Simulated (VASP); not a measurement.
# C (Cmme) in VASP: further runs

The runs below take C through single point, with PBEsol.

All numbers are computed with VASP 6.6.1; they aren't measurements. Logs are shortened: lines on timing, memory, paths and dates and some standing lists are left out, and cuts for length are marked.

**1. The cell of the first run**

It takes space group Cmme (No. 67, orthorhombic). Conventional cell: a = 2.468 Å, b = 4.275 Å, c = 7.102 Å, α = 90.00°, β = 90.00°, γ = 90.00°. C (site symmetry m) has 3 C at 1.42 to 1.43 Å within 1.9 Å.

**2. Single point, PBEsol**

File INCAR:

```
PREC = Accurate ; ENCUT = 600
EDIFF = 1E-6 ; ISMEAR = -1
SIGMA = 0.1 ; LREAL = False
LASPH = True ; NELM = 120
ALGO = Normal ; ISIF = 2
LWAVE = False ; LCHARG = True
GGA = PS ; LELF = True
LVHAR = True ; NBANDS = 16
GGA_COMPAT = False
```

File KPOINTS:

```
Automatic mesh
0
Gamma
  16 16 5
```

File POSCAR:

```
C
1.0
    1.2341882400     -2.1376973100      0.0000000000
    1.2341882400      2.1376973100      0.0000000000
    0.0000000000      0.0000000000      7.1020697507
C
4
Direct
    0.0833790000      0.9166210000      0.7531380000
    0.5833790000      0.4166210000      0.2468620000
    0.9166210000      0.0833790000      0.2468620000
    0.4166210000      0.5833790000      0.7531380000
```

Potentials or basis: VASP PAW PBE potentials, release 64 (C).

Command:

```sh
cat potpaw_PBE.64/C/POTCAR > POTCAR
mpirun -np 1 vasp_std > vasp.out
```

OUTCAR:

```text
PREC = Accurate
   ENCUT = 600
   EDIFF = 1E-6
   ISMEAR = -1
   LREAL = False
   LASPH = True
   NELM = 120
   ISIF = 2
   GGA = PS

 ion  position               nearest neighbor table
   1  0.083  0.917  0.753-   4 1.42   4 1.43   4 1.43
   2  0.583  0.417  0.247-   3 1.42   3 1.43   3 1.43
   3  0.917  0.083  0.247-   2 1.42   2 1.43   2 1.43
   4  0.417  0.583  0.753-   1 1.42   1 1.43   1 1.43

  LATTYP: Found a hexagonal cell.
 ALAT       =     2.4683942961
 C/A-ratio  =     2.8772023019

  Lattice vectors:

 A1 = (   1.2341882400,  -2.1376973100,   0.0000000000)
 A2 = (   1.2341882400,   2.1376973100,   0.0000000000)
 A3 = (   0.0000000000,   0.0000000000,   7.1020697507)

Analysis of symmetry for initial positions (statically):
=====================================================================
 Subroutine PRICEL returns:
 Original cell was already a primitive cell.

 Routine SETGRP: Setting up the symmetry group for a
 hexagonal supercell.

 Subroutine GETGRP returns: Found  8 space group operations
 (whereof  4 operations were pure point group operations)
 out of a pool of 24 trial point group operations.

The static configuration has the point symmetry C_2h.
 The point group associated with its full space group is D_2h.

Analysis of symmetry for dynamics (positions and initial velocities):
=====================================================================
 Subroutine PRICEL returns:
 Original cell was already a primitive cell.

 Routine SETGRP: Setting up the symmetry group for a
 hexagonal supercell.

 Subroutine GETGRP returns: Found  8 space group operations
 (whereof  4 operations were pure point group operations)
 out of a pool of 24 trial point group operations.

The dynamic configuration has the point symmetry C_2h.
 The point group associated with its full space group is D_2h.

 Subroutine INISYM returns: Found  8 space group operations
 (whereof  4 operations are pure point group operations),
 and found     1 'primitive' translations

----------------------------------------------------------------------------------------

                                     Primitive cell

  volume of cell :      37.4751

[... 89 lines left out ...]
   LASPH  =      T    aspherical Exc in radial PAW
   ENCUT  =  600.0 eV  44.10 Ry    6.64 a.u.   4.93  4.93 14.18*2*pi/ulx,y,z
   NELM   =    120;   NELMIN=  2; NELMDL= -5     # of ELM steps
   EDIFF  = 0.1E-05   stopping-criterion for ELM
   LREAL  =      F    real-space projection
   EDIFFG = 0.1E-04   stopping-criterion for IOM
   NSW    =      0    number of steps for IOM
   IBRION =     -1    ionic relax: 0-MD 1-quasi-New 2-CG
   NFREE  =      0    steps in history (QN), initial steepest desc. (CG)
   ISIF   =      2    stress and relaxation
   ISYM   =      2    0-nonsym 1-usesym 2-fastsym
   POTIM  = 0.5000    time-step for ionic-motion
   TEBEG  =    0.0;   TEEND  =   0.0 temperature during run
   PSTRESS=    0.0 pullay stress
   NELECT =      16.0000    total number of electrons
   NUPDOWN=      -1.0000    fix difference up-down
   EMIN   =  10.00;   EMAX   =-10.00  energy-range for DOS
   EFERMI =   0.00;   METHOD = LEGACY
   ISMEAR =    -1;   SIGMA  =   0.10  broadening in eV -4-tet -1-fermi 0-gaus
   EFERMI_NEDOS =   21; number of points for ismear=-14 and -15
   IALGO  =     38    algorithm
   IMIX   =      4    mixing-type and parameters
     AMIX     =   0.40;   BMIX     =  1.00
     AMIX_MAG =   1.60;   BMIX_MAG =  1.00
  volume/ion in A,a.u.               =       9.37        63.22
  Fermi-wavevector in a.u.,A,eV,Ry     =   1.232728  2.329518 20.675667  1.519619
  Thomas-Fermi vector in A             =   2.367487
   LORBIT       =      0    0 simple, 1 ext, 2 COOP (PROOUT), +10 PAW based schemes
   GGA     = PS    functional components
   LHFCALC =     F    Hartree Fock is set to
   AEXX    =    0.0000 exact exchange contribution
   IVDW    =     0    specifies the selected vdW correction
   LEPSILON=     F    determine dielectric tensor
   LRPA    =     F    only Hartree local field effects (RPA)
 non-spin polarized calculation
  energy-cutoff  :      600.00
  volume of cell :       37.48
 maximum number of plane-waves:      1278
   NGX =  9   NGY =  9   NGZ = 29

 number of electron      15.9999999 magnetization

 Free energy of the ion-electron system (eV)
  ---------------------------------------------------
  ext. energy  EPLUGINS =         0.00000000
  ---------------------------------------------------
  free energy    TOTEN  =       -38.58421887 eV

  energy without entropy =      -38.58322286  energy(sigma->0) =      -38.58372086

 E-fermi :   4.0953     XC(G=0): -10.1369

 val. band max:        3.8201417088   @ k =  -0.3125  -0.3750   0.0000
 cond. band min:       4.2565157343   @ k =   0.3125   0.3125   0.0000
 fundamental gap:      0.4363740255
 Fermi energy:         4.0952970988

 k-point     1 :       0.0000    0.0000    0.0000
  band No.  band energies     occupation
      1     -15.4442      2.00000
      2     -15.2460      2.00000
      3      -4.2361      2.00000
      4      -2.7306      2.00000
      5       1.0993      2.00000
      6       1.1048      2.00000
[... 433 lines left out ...]
      3      -2.7881      2.00000
      4      -2.5162      2.00000
      5      -2.4695      2.00000
      6      -1.3662      2.00000
[... 8 lines left out ...]
     15      15.9290      0.00000
     16      16.0542      0.00000

 [... further k-points ...]

------------------------ aborting loop because EDIFF is reached ----------------------------------------

  FORCE on cell =-STRESS in cart. coord.  units (eV):
  Direction    XX          YY          ZZ          XY          YZ          ZX
  --------------------------------------------------------------------------------------
  -------------------------------------------------------------------------------------
  Total       -0.9304272     -0.9933874      0.0424399      0.0000000      0.0000000      0.0000000
  in kB      -39.7786860    -42.4704332      1.8144408      0.0000000      0.0000000      0.0000000
  external PRESSURE =     -26.8115595 kB  Pullay stress =       0.0000000 kB

 VOLUME and BASIS-vectors are now :
 -----------------------------------------------------------------------------
  energy-cutoff  :      600.00
  volume of cell :       37.48
      direct lattice vectors                 reciprocal lattice vectors
     1.234188240 -2.137697310  0.000000000     0.405124586 -0.233896538  0.000000000
     1.234188240  2.137697310  0.000000000     0.405124586  0.233896538  0.000000000
     0.000000000  0.000000000  7.102069751     0.000000000  0.000000000  0.140804024

 POSITION                                       TOTAL-FORCE (eV/Angst)
 -----------------------------------------------------------------------------------
      1.23419      1.78122      5.34884         0.000000      0.017164     -0.006213
      1.23419     -0.35648      1.75323         0.000000      0.017164      0.006213
      1.23419     -1.78122      1.75323         0.000000     -0.017164      0.006213
      1.23419      0.35648      5.34884         0.000000     -0.017164     -0.006213
 -----------------------------------------------------------------------------------
    total drift:                                0.000000     -0.000000      0.000000

  FREE ENERGIE OF THE ION-ELECTRON SYSTEM (eV)
  ---------------------------------------------------
  free  energy   TOTEN  =       -38.5842188694 eV

  energy  without entropy=      -38.5832228562  energy(sigma->0) =      -38.58372086
```

Run time: 1.8 min. Hardware: 1 thread of Intel Xeon 8259CL, shared host; peak memory 0.24 GiB.

What came out:

```
Free energy   : -38.5842 eV
Pressure      : -2.7 GPa
Largest force : 0.018 eV/Å
```

Forces in eV/Å, atoms in the order of the input:
```
C    0.000  0.017 -0.006
C    0.000  0.017  0.006
C    0.000 -0.017  0.006
C    0.000 -0.017 -0.006
```

Caveat: this functional lacks dispersion, which binds layers or chains, so the pressure and a relaxed spacing across them are unreliable; the PAW data sets were made with another functional, which shifts forces and pressure a little.

**3. Single point, PBEsol**

File INCAR:

```
PREC     = Accurate       # precision mode
ENCUT    = 600            # plane-wave cutoff, eV
EDIFF    = 1E-6           # SCF threshold, eV
ISMEAR   = -1             # smearing method
SIGMA    = 0.1            # smearing width, eV
LREAL    = False          # projectors in reciprocal space
LASPH    = True           # aspherical terms in the spheres
NELM     = 120            # most SCF steps
ALGO     = Normal         # electronic algorithm
ISIF     = 2              # what is computed and relaxed
LWAVE    = False          # write WAVECAR
LCHARG   = False          # write CHGCAR
GGA      = PS             # functional
NBANDS   = 16             # bands
GGA_COMPAT= False
```

File KPOINTS:

```
regular mesh
0
Gamma
  16 16 5
```

File POSCAR:

```
C
1.0
    1.2403284800     -2.1483326200      0.0000000000
    1.2403284800      2.1483326200      0.0000000000
    0.0000000000      0.0000000000      7.0319262817
C
4
Direct
    0.0833790000      0.9166210000      0.7531380000
    0.5833790000      0.4166210000      0.2468620000
    0.9166210000      0.0833790000      0.2468620000
    0.4166210000      0.5833790000      0.7531380000
```

Potentials or basis: VASP PAW PBE potentials, release 64 (C).

Command:

```sh
cat potpaw_PBE.64/C/POTCAR > POTCAR
mpirun -np 1 vasp_std > vasp.out
```

OUTCAR:

```text
PREC = Accurate
   ENCUT = 600
   EDIFF = 1E-6
   ISMEAR = -1
   LREAL = False
   LASPH = True
   NELM = 120
   ISIF = 2
   GGA = PS

 ion  position               nearest neighbor table
   1  0.083  0.917  0.753-   4 1.43   4 1.43   4 1.43
   2  0.583  0.417  0.247-   3 1.43   3 1.43   3 1.43
   3  0.917  0.083  0.247-   2 1.43   2 1.43   2 1.43
   4  0.417  0.583  0.753-   1 1.43   1 1.43   1 1.43

  LATTYP: Found a hexagonal cell.
 ALAT       =     2.4806748647
 C/A-ratio  =     2.8346827638

  Lattice vectors:

 A1 = (   1.2403284800,  -2.1483326200,   0.0000000000)
 A2 = (   1.2403284800,   2.1483326200,   0.0000000000)
 A3 = (   0.0000000000,   0.0000000000,   7.0319262817)

Analysis of symmetry for initial positions (statically):
=====================================================================
 Subroutine PRICEL returns:
 Original cell was already a primitive cell.

 Routine SETGRP: Setting up the symmetry group for a
 hexagonal supercell.

[... 170 lines left out ...]

 E-fermi :   4.0876     XC(G=0): -10.1787

 val. band max:        3.8384718800   @ k =  -0.3125  -0.3750   0.0000
 cond. band min:       4.2129611603   @ k =   0.3125   0.3125   0.0000
 fundamental gap:      0.3744892803
 Fermi energy:         4.0876129805

 k-point     1 :       0.0000    0.0000    0.0000
  band No.  band energies     occupation
      1     -15.3373      2.00000
      2     -15.1207      2.00000
      3      -4.1812      2.00000
      4      -2.5829      2.00000
      5       1.0911      2.00000
      6       1.0953      2.00000
[... 433 lines left out ...]
      3      -2.7487      2.00000
      4      -2.5038      2.00000
      5      -2.4517      2.00000
      6      -1.2388      2.00000
[... 8 lines left out ...]
     15      15.7477      0.00000
     16      15.8855      0.00000

 [... further k-points ...]

------------------------ aborting loop because EDIFF is reached ----------------------------------------

  FORCE on cell =-STRESS in cart. coord.  units (eV):
  Direction    XX          YY          ZZ          XY          YZ          ZX
  --------------------------------------------------------------------------------------
  -------------------------------------------------------------------------------------
  Total       -2.2645296     -2.3394625      0.0835425      0.0000000      0.0000000      0.0000000
  in kB      -96.8157554   -100.0193731      3.5717063      0.0000000      0.0000000      0.0000000
  external PRESSURE =     -64.4211407 kB  Pullay stress =       0.0000000 kB

 VOLUME and BASIS-vectors are now :
 -----------------------------------------------------------------------------
  energy-cutoff  :      600.00
  volume of cell :       37.48
      direct lattice vectors                 reciprocal lattice vectors
     1.240328480 -2.148332620  0.000000000     0.403119019 -0.232738634  0.000000000
     1.240328480  2.148332620  0.000000000     0.403119019  0.232738634  0.000000000
     0.000000000  0.000000000  7.031926282     0.000000000  0.000000000  0.142208544

 POSITION                                       TOTAL-FORCE (eV/Angst)
 -----------------------------------------------------------------------------------
      1.24033      1.79008      5.29601         0.000000      0.016357     -0.007326
      1.24033     -0.35825      1.73592         0.000000      0.016357      0.007326
      1.24033     -1.79008      1.73592         0.000000     -0.016357      0.007326
      1.24033      0.35825      5.29601         0.000000     -0.016357     -0.007326
 -----------------------------------------------------------------------------------
    total drift:                                0.000000      0.000000      0.000000

  FREE ENERGIE OF THE ION-ELECTRON SYSTEM (eV)
  ---------------------------------------------------
  free  energy   TOTEN  =       -38.5678804753 eV

  energy  without entropy=      -38.5667007387  energy(sigma->0) =      -38.56729061
```

stdout:

```text
POSCAR found type information on POSCAR C
 POSCAR found :  1 types and       4 ions
 scaLAPACK will be used
 -----------------------------------------------------------------------------
|                                                                             |
|                                                                             |
|     You enforced a specific xc type in the INCAR file but a different       |
|     I HOPE YOU KNOW WHAT YOU ARE DOING!                                     |
|                                                                             |
 -----------------------------------------------------------------------------

 LDA part: xc-table for (Slater+PW92), standard interpolation
 POSCAR, INCAR and KPOINTS ok, starting setup
 FFT: planning ... GRIDC
 FFT: planning ... GRID_SOFT
 FFT: planning ... GRID
 WAVECAR not read
 entering main loop
```

Run time: 86 s. Hardware: 1 thread of Intel Xeon 8259CL, shared host; peak memory 0.24 GiB.

Results:

* Free energy: -38.5679 eV
* Pressure: -6.4 GPa
* Largest force: 0.018 eV/Å

Forces in eV/Å, atoms in the order of the input:
```
C    0.000  0.016 -0.007
C    0.000  0.016  0.007
C    0.000 -0.016  0.007
C    0.000 -0.016 -0.007
```

Stress tensor (GPa, compression positive):
```
 -9.68   0.00   0.00
  0.00 -10.00   0.00
  0.00   0.00   0.36
```

Caveat: the stress differs along the axes, from -10 to 0 GPa; this functional lacks dispersion, which binds layers or chains, so the pressure and a relaxed spacing across them are unreliable; the PAW data sets were made with another functional, which shifts forces and pressure a little.
